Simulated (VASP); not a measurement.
Input of a VASP 6.6.1 run:

File INCAR:

```
SYSTEM = HgTe
PREC = Accurate
ENCUT = 500
EDIFF = 1E-6
ISMEAR = -1
SIGMA = 0.1
LREAL = .FALSE.
LASPH = .TRUE.
NELM = 120
ALGO = Normal
ISIF = 2
LWAVE = .FALSE.
LCHARG = .FALSE.
NBANDS = 16
GGA_COMPAT = .FALSE.
```

File KPOINTS:

```
regular mesh
0
G
  10 10 10
  0 0 0
```

File POSCAR:

```
HgTe
1.0
    0.0000000000      3.2175152222      3.2175152222
    3.2175152222      0.0000000000      3.2175152222
    3.2175152222      3.2175152222      0.0000000000
Hg Te
1 1
Direct
    0.0000000000      0.0000000000      0.0000000000
    0.7500000000      0.7500000000      0.7500000000
```

Potentials or basis: VASP PAW LDA potentials, release 64 (Hg, Te).

Run with:

```sh
$ cat potpaw_LDA.64/Hg/POTCAR potpaw_LDA.64/Te/POTCAR > POTCAR
$ mpirun -np 1 vasp_std > vasp.out
```

Task: Estimate the pressure.

Result: 0.3 GPa.

Task: Predict the band gap on the k mesh.

Result: Zero (filled and empty bands touch).

Caveat: semilocal functionals underestimate gaps, and a narrow one can read as zero; spin-orbit coupling is left out, which moves the levels of the heavy elements.

Run time: the LDA single point behind this (2 atoms in its input) needed 61 s of wall time on one MPI rank of Intel Xeon 8481C. The host was shared, so the time is rough.
